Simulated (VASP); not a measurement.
# Si (I-42m) in VASP: further runs

Runs on Si. Level: PBE. Tasks: single point.

Program: VASP 6.6.1. These are calculated values, not measurements. Logs are shortened: lines on timing, memory, paths and dates and some standing lists are left out, and cuts for length are marked.

**1. The cell of the first run**

It takes space group I-42m (No. 121, tetragonal). The conventional cell has a = 6.691 Å, b = 6.691 Å, c = 3.861 Å, α = 90.00°, β = 90.00°, γ = 90.00°. Si (site symmetry m) has 4 Si at 2.36 to 2.40 Å within 3.1 Å.

**2. Single point, PBE (atoms displaced along a vibrational mode)**

File INCAR:

```
SYSTEM = Si
PREC = Accurate
ENCUT = 520
EDIFF = 1E-7
ISMEAR = 0
SIGMA = 0.05
LREAL = .FALSE.
LASPH = .TRUE.
NELM = 60
ALGO = Normal
ISIF = 2
LWAVE = .FALSE.
LCHARG = .FALSE.
GGA = PE
NBANDS = 16
```

File KPOINTS:

```
Automatic mesh
0
G
  10 10 10
  0 0 0
```

File POSCAR:

```
Si
1.0
   -3.3455832176      3.3455832176      1.9304179803
    3.3455832176     -3.3455832176      1.9304179803
    3.3455832176      3.3455832176     -1.9304179803
Si
4
Direct
    0.1483061898      0.1483061898      0.3572210152
    0.7910851746      0.7910851746      0.6427789848
    0.2089148254      0.8516938102      0.0000000000
    0.8516938102      0.2089148254      0.0000000000
```

Potentials or basis: VASP PAW PBE potentials, release 64 (Si).

The run is started by

```console
cat potpaw_PBE.64/Si/POTCAR > POTCAR
mpirun -np 1 vasp_std > vasp.out
```

OUTCAR:

```text
SYSTEM = Si
   PREC = Accurate
   ENCUT = 520
   EDIFF = 1E-7
   ISMEAR = 0
   LREAL = .FALSE.
   LASPH = .TRUE.
   NELM = 60
   ISIF = 2
   GGA = PE

 ion  position               nearest neighbor table
   1  0.148  0.148  0.357-   2 2.36   2 2.36   3 2.40   4 2.40
   2  0.791  0.791  0.643-   1 2.36   1 2.36   4 2.40   3 2.40
   3  0.209  0.852  0.000-   4 2.36   4 2.36   1 2.40   2 2.40
   4  0.852  0.209  0.000-   3 2.36   3 2.36   1 2.40   2 2.40

  LATTYP: Found a body centered tetragonal cell.
 ALAT       =     6.6911664352
 C/A-ratio  =     0.5770049210

  Lattice vectors:

 A1 = (  -3.3455832176,   3.3455832176,   1.9304179803)
 A2 = (   3.3455832176,  -3.3455832176,   1.9304179803)
 A3 = (   3.3455832176,   3.3455832176,  -1.9304179803)

Analysis of symmetry for initial positions (statically):
=====================================================================
 Subroutine PRICEL returns:
 Original cell was already a primitive cell.

 Routine SETGRP: Setting up the symmetry group for a
 body centered tetragonal supercell.

 Subroutine GETGRP returns: Found  8 space group operations
 (whereof  8 operations were pure point group operations)
 out of a pool of 16 trial point group operations.

The static configuration has the point symmetry D_2d.

Analysis of symmetry for dynamics (positions and initial velocities):
=====================================================================
 Subroutine PRICEL returns:
 Original cell was already a primitive cell.

 Routine SETGRP: Setting up the symmetry group for a
 body centered tetragonal supercell.

 Subroutine GETGRP returns: Found  8 space group operations
 (whereof  8 operations were pure point group operations)
 out of a pool of 16 trial point group operations.

The dynamic configuration has the point symmetry D_2d.

 Subroutine INISYM returns: Found  8 space group operations
 (whereof  8 operations are pure point group operations),
 and found     1 'primitive' translations

----------------------------------------------------------------------------------------

                                     Primitive cell

  volume of cell :      86.4281

  direct lattice vectors                    reciprocal lattice vectors
    -3.345583218  3.345583218  1.930417980     0.000000000  0.149450774  0.259011263
     3.345583218 -3.345583218  1.930417980     0.149450774  0.000000000  0.259011263
     3.345583218  3.345583218 -1.930417980     0.149450774  0.149450774  0.000000000

  length of vectors
[... 85 lines left out ...]
   NELM   =     60;   NELMIN=  2; NELMDL= -5     # of ELM steps
   EDIFF  = 0.1E-06   stopping-criterion for ELM
   LREAL  =      F    real-space projection
   EDIFFG = 0.1E-05   stopping-criterion for IOM
   NSW    =      0    number of steps for IOM
   IBRION =     -1    ionic relax: 0-MD 1-quasi-New 2-CG
   NFREE  =      0    steps in history (QN), initial steepest desc. (CG)
   ISIF   =      2    stress and relaxation
   ISYM   =      2    0-nonsym 1-usesym 2-fastsym
   POTIM  = 0.5000    time-step for ionic-motion
   TEBEG  =    0.0;   TEEND  =   0.0 temperature during run
   PSTRESS=    0.0 pullay stress
   NELECT =      16.0000    total number of electrons
   NUPDOWN=      -1.0000    fix difference up-down
   EMIN   =  10.00;   EMAX   =-10.00  energy-range for DOS
   EFERMI =   0.00;   METHOD = LEGACY
   ISMEAR =     0;   SIGMA  =   0.05  broadening in eV -4-tet -1-fermi 0-gaus
   EFERMI_NEDOS =   21; number of points for ismear=-14 and -15
   IALGO  =     38    algorithm
   IMIX   =      4    mixing-type and parameters
     AMIX     =   0.40;   BMIX     =  1.00
     AMIX_MAG =   1.60;   BMIX_MAG =  1.00
  volume/ion in A,a.u.               =      21.61       145.81
  Fermi-wavevector in a.u.,A,eV,Ry     =   0.933032  1.763175 11.844531  0.870548
  Thomas-Fermi vector in A             =   2.059691
   LORBIT       =      0    0 simple, 1 ext, 2 COOP (PROOUT), +10 PAW based schemes
   GGA     = PE    functional components
   LHFCALC =     F    Hartree Fock is set to
   AEXX    =    0.0000 exact exchange contribution
   IVDW    =     0    specifies the selected vdW correction
   LEPSILON=     F    determine dielectric tensor
   LRPA    =     F    only Hartree local field effects (RPA)
 non-spin polarized calculation
 Gauss-broadening in eV      SIGMA  =   0.05
  energy-cutoff  :      520.00
  volume of cell :       86.43
 maximum number of plane-waves:      2361
 NGX is ok and might be reduce to    40

 number of electron      16.0000000 magnetization

 Free energy of the ion-electron system (eV)
  ---------------------------------------------------
  ext. energy  EPLUGINS =         0.00000000
  ---------------------------------------------------
  free energy    TOTEN  =       -21.23194035 eV

  energy without entropy =      -21.23194034  energy(sigma->0) =      -21.23194035

 E-fermi :   5.4847     XC(G=0):  -9.0328

 val. band max:        5.3300309075   @ k =   0.5000   0.5000   0.5000
 cond. band min:       5.6499432905   @ k =  -0.1000  -0.2000   0.1000
 fundamental gap:      0.3199123831
 Fermi energy:         5.4847337500

 k-point     1 :       0.0000    0.0000    0.0000
  band No.  band energies     occupation
      1      -6.6319      2.00000
      2      -2.5061      2.00000
      3      -0.2111      2.00000
      4      -0.2111      2.00000
      5       1.6286      2.00000
      6       3.8295      2.00000
[... 433 lines left out ...]
      3      -1.7522      2.00000
      4       0.2766      2.00000
      5       1.1588      2.00000
      6       2.4072      2.00000
[... 8 lines left out ...]
     15      11.3618      0.00000
     16      12.0154      0.00000

 [... further k-points ...]
[... 5 lines left out ...]
  --------------------------------------------------------------------------------------
  -------------------------------------------------------------------------------------
  Total       -0.3300867     -0.3300867     -0.1586551      0.0000000      0.0000000      0.0000000
  in kB       -6.1190447     -6.1190447     -2.9410986      0.0000000      0.0000000      0.0000000
  external PRESSURE =      -5.0597293 kB  Pullay stress =       0.0000000 kB

 VOLUME and BASIS-vectors are now :
 -----------------------------------------------------------------------------
  energy-cutoff  :      520.00
  volume of cell :       86.43
      direct lattice vectors                 reciprocal lattice vectors
    -3.345583218  3.345583218  1.930417980     0.000000000  0.149450774  0.259011263
     3.345583218 -3.345583218  1.930417980     0.149450774  0.000000000  0.259011263
     3.345583218  3.345583218 -1.930417980     0.149450774  0.149450774  0.000000000

 POSITION                                       TOTAL-FORCE (eV/Angst)
 -----------------------------------------------------------------------------------
      1.19511      1.19511     -0.11700        -0.076975     -0.076975      0.280498
      2.15047      2.15047      1.81342         0.076975      0.076975      0.280498
      2.15047     -2.15047      2.04742         0.076975     -0.076975     -0.280498
     -2.15047      2.15047      2.04742        -0.076975      0.076975     -0.280498
 -----------------------------------------------------------------------------------
    total drift:                                0.000000      0.000000      0.000000

  FREE ENERGIE OF THE ION-ELECTRON SYSTEM (eV)
  ---------------------------------------------------
  free  energy   TOTEN  =       -21.2319403497 eV

  energy  without entropy=      -21.2319403416  energy(sigma->0) =      -21.23194035
```

Run time: 2.3 min. Hardware: 1 thread of Intel Xeon 6975P-C, shared host; peak memory 0.28 GiB.

What came out:

```yaml
Free_energy: -21.2319 eV
Pressure: -0.5 GPa
Largest_force: 0.301 eV/Å
Band_gap_on_the_k_mesh: 0.32 eV (least direct gap 0.67 eV)
```

Forces on the atoms (eV/Å):
```
Si  -0.077 -0.077  0.280
Si   0.077  0.077  0.280
Si   0.077 -0.077 -0.280
Si  -0.077  0.077 -0.280
```

Stress tensor (GPa, compression positive):
```
-0.61  0.00  0.00
 0.00 -0.61  0.00
 0.00  0.00 -0.29
```

Caveat: the cell differs from its parent crystal (atoms displaced along a vibrational mode). A k mesh can miss the band edges.

**3. Single point, PBE (atoms displaced along a vibrational mode)**

File INCAR:

```
ALGO = Normal ; EDIFF = 1E-7
ENCUT = 520 ; GGA = PE
ISIF = 2 ; ISMEAR = 0
LASPH = T ; LCHARG = T
LELF = T ; LREAL = F
LVHAR = T ; LWAVE = F
NBANDS = 16 ; NELM = 100
PREC = Accurate ; SIGMA = 0.05
```

File KPOINTS:

```
k-points
0
Gamma
  10 10 10
```

File POSCAR:

```
Si
1.0
   -3.3455832176      3.3455832176      1.9304179803
    3.3455832176     -3.3455832176      1.9304179803
    3.3455832176      3.3455832176     -1.9304179803
Si
4
Direct
    0.1604279169      0.1604279169      0.3572210152
    0.8032069017      0.8032069017      0.6427789848
    0.1967930983      0.8395720831      0.0000000000
    0.8395720831      0.1967930983      0.0000000000
```

Potentials or basis: VASP PAW PBE potentials, release 64 (Si).

The run is started by

```console
cat potpaw_PBE.64/Si/POTCAR > POTCAR
mpirun -np 1 vasp_std > vasp.out
```

It took 2.3 min on 1 thread of Intel Xeon 6975P-C, shared host; peak memory 0.29 GiB.

The run converged. Its results:

```yaml
Free_energy: -21.2731 eV
Pressure: -0.2 GPa
Largest_force: 0.166 eV/Å
Band_gap_on_the_k_mesh: 0.38 eV (least direct gap 0.54 eV)
```

Forces on the atoms (eV/Å):
```
Si  -0.029 -0.029  0.161
Si   0.029  0.029  0.161
Si   0.029 -0.029 -0.161
Si  -0.029  0.029 -0.161
```

Stress tensor (GPa, compression positive):
```
-0.27  0.00  0.00
 0.00 -0.27  0.00
 0.00  0.00 -0.14
```

Levels at points of the mesh, in eV from the valence-band top:
```csv
k point,band 5,band 6,band 7,band 8,band 9,band 10,band 11,band 12
"(0.00, 0.00, 0.00)",-3.69,-1.46,-1.46,-0.54,1.44,1.54,1.54,2.32
"(0.50, 0.00, 0.00)",-4.28,-3.43,-2.33,-1.41,0.87,2.32,3.03,3.47
"(0.50, 0.50, 0.00)",-2.78,-1.96,-1.85,-1.59,1.60,1.93,1.96,3.93
"(0.50, 0.50, 0.50)",-2.87,-0.34,0.00,0.00,0.54,2.98,3.43,3.99
```

Caveat: the cell differs from its parent crystal (atoms displaced along a vibrational mode).

**4. Single point, PBE (atoms displaced along a vibrational mode)**

File INCAR:

```
  ALGO = Normal
  EDIFF = 1E-7
  ENCUT = 520
  GGA = PE
  ISIF = 2
  ISMEAR = 0
  LASPH = T
  LCHARG = F
  LREAL = F
  LWAVE = F
  NBANDS = 16
  NELM = 100
  PREC = Accurate
  SIGMA = 0.05
```

KPOINTS is that of step 3.

File POSCAR:

```
Si
1.0
   -3.3455832176      3.3455832176      1.9304179803
    3.3455832176     -3.3455832176      1.9304179803
    3.3455832176      3.3455832176     -1.9304179803
Si
4
Direct
    0.1543670534      0.1543670534      0.3572210152
    0.7971460381      0.7971460381      0.6427789848
    0.2028539619      0.8456329466      0.0000000000
    0.8456329466      0.2028539619      0.0000000000
```

The run is started by

```console
cat potpaw_PBE.64/Si/POTCAR > POTCAR
mpirun -np 1 vasp_std > vasp.out
```

Run time: 2.2 min. Hardware: 1 thread of Intel Xeon 6975P-C, shared host; peak memory 0.29 GiB.

The run converged. Its results:

- Free energy: -21.2553 eV
- Pressure: -0.4 GPa
- Largest force: 0.231 eV/Å
- Band gap on the k mesh: 0.35 eV (least direct gap 0.60 eV)

Forces on the atoms (eV/Å):
```
Si  -0.050 -0.050  0.220
Si   0.050  0.050  0.220
Si   0.050 -0.050 -0.220
Si  -0.050  0.050 -0.220
```

Stress tensor (GPa, compression positive):
```
-0.42  0.00  0.00
 0.00 -0.42  0.00
 0.00  0.00 -0.21
```

Levels at points of the mesh, in eV from the valence-band top:
```csv
k point,band 5,band 6,band 7,band 8,band 9,band 10,band 11,band 12
"(0.00, 0.00, 0.00)",-3.70,-1.48,-1.48,-0.53,1.43,1.52,1.52,2.30
"(0.50, 0.00, 0.00)",-4.29,-3.45,-2.33,-1.42,0.84,2.29,3.01,3.44
"(0.50, 0.50, 0.00)",-2.79,-1.98,-1.86,-1.60,1.56,1.90,1.96,3.91
"(0.50, 0.50, 0.50)",-2.88,-0.43,0.00,0.00,0.60,2.94,3.42,3.97
```

Caveat: the cell differs from its parent crystal (atoms displaced along a vibrational mode).

**5. Single point, PBE (atoms displaced along a vibrational mode, the cell strained)**

File INCAR:

```
ALGO     = Normal         # electronic algorithm
EDIFF    = 1E-6           # SCF threshold, eV
ENCUT    = 520            # plane-wave cutoff, eV
GGA      = PE             # functional
ISIF     = 2              # what is computed and relaxed
ISMEAR   = 0              # smearing method
LASPH    = T              # aspherical terms in the spheres
LCHARG   = F              # write CHGCAR
LREAL    = F              # projectors in reciprocal space
LWAVE    = F              # write WAVECAR
NBANDS   = 16             # bands
NELM     = 100            # most SCF steps
PREC     = Accurate       # precision mode
SIGMA    = 0.05           # smearing width, eV
```

KPOINTS is that of step 4.

File POSCAR:

```
Si
1.0
   -3.3733515583      3.3733515583      1.9464404495
    3.3733515583     -3.3733515583      1.9464404495
    3.3733515583      3.3733515583     -1.9464404495
Si
4
Direct
    0.1604279169      0.1604279169      0.3572210152
    0.8032069017      0.8032069017      0.6427789848
    0.1967930983      0.8395720831      0.0000000000
    0.8395720831      0.1967930983      0.0000000000
```

The run is started by

```console
cat potpaw_PBE.64/Si/POTCAR > POTCAR
mpirun -np 1 vasp_std > vasp.out
```

Wall time 2.4 min (1 thread of Intel Xeon 6975P-C, shared host); peak memory 0.29 GiB.

The run converged. Its results:

- Free energy: -21.2570 eV
- Pressure: -2.1 GPa
- Largest force: 0.189 eV/Å
- Band gap on the k mesh: 0.41 eV (least direct gap 0.56 eV)

Forces in eV/Å, atoms in the order of the input:
```
Si  -0.050 -0.050  0.175
Si   0.050  0.050  0.175
Si   0.050 -0.050 -0.175
Si  -0.050  0.050 -0.175
```

Levels at points of the mesh, in eV from the valence-band top:
```csv
k point,band 6,band 7,band 8,band 9,band 10,band 11
"(0.00, 0.00, 0.00)",-1.43,-1.43,-0.51,1.47,1.49,1.49
"(0.50, 0.00, 0.00)",-3.34,-2.26,-1.38,0.91,2.29,3.04
"(0.50, 0.50, 0.00)",-1.91,-1.79,-1.55,1.58,1.93,1.96
"(0.50, 0.50, 0.50)",-0.33,0.00,0.00,0.56,2.70,3.39
```

Caveat: the cell differs from its parent crystal (atoms displaced along a vibrational mode, the cell strained).

**6. Overview**

| cell | gap on the mesh (eV) | pressure (GPa) | largest force (eV/Å) |
| --- | --- | --- | --- |
| a = 5.110 Å, angles 98.2, 98.2, 135.6°, 4 atoms, atomic positions A | 0.32 | -0.5 | 0.30 |
| a = 5.110 Å, angles 98.2, 98.2, 135.6°, 4 atoms, atomic positions B | 0.38 | -0.2 | 0.17 |
| a = 5.110 Å, angles 98.2, 98.2, 135.6°, 4 atoms, atomic positions C | 0.35 | -0.4 | 0.23 |
| a = 5.152 Å, angles 98.2, 98.2, 135.6°, 4 atoms, atomic positions B | 0.41 | -2.1 | 0.19 |

Alike in all rows: task single point; level PBE; potentials or basis VASP PAW PBE potentials, release 64 (Si); no spin polarisation; k mesh 10 × 10 × 10; cutoff (eV) 520; smearing gaussian 0.05 eV.

Total energies depend on the potentials used, so only differences within one code and one set of settings carry meaning.
